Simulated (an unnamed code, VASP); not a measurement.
**Mg in VASP and in the unnamed code**

```
Mg
1.0
     2.99799    0.00000    0.00000
    -1.49899    2.66853   -0.02951
     0.00000   -0.03401    3.09209
Mg
1
Direct
  0.00000 0.00000 0.00000
```

Alike in both runs: task single point; functional PBEsol; k mesh 14 × 14 × 12; occupations gaussian, width 0.1 eV; no spin polarisation.

|  | VASP | unnamed code |
| --- | --- | --- |
| version | VASP 6.6.1 | unnamed code |
| potentials or method | VASP PAW PBE potentials, release 64 (Mg) | scalar-relativistic, plane waves, PAW |
| plane-wave cutoff (eV) | 520 | 420 |
| valence electrons in the cell | 2 | 10 |

The unnamed code gave:

```
gap on the k mesh at the Fermi level (eV)                     : none
pressure (GPa)                                                : 0.5
traceless stress, the component that is largest in VASP (GPa) : 1.34
```

Question: Which values does VASP return?

Answer: gap on the k mesh at the Fermi level (eV): none; pressure (GPa): 0.5; traceless stress, the component that is largest in VASP (GPa): 1.35.

VASP's potentials were made for PBE, not for PBEsol. A gap of «none» marks a metal or a gap that the smearing closes. VASP's potentials hold 2 valence electrons a cell and the unnamed code's 10, so a difference there can come from the potentials and not from the codes.

Run times:

- unnamed code: 17 s of wall time on 1 thread (processor not recorded), started by `dft run input.yaml --threads 1 --pin off --max-ram 1331MiB --backend cpu --events-out ev --progress --plain --runs-dir out`.

Each time is that of a single run on a host shared with other jobs, which can slow it. A run may also have computed things that aren't shown. The unnamed code was a development build.
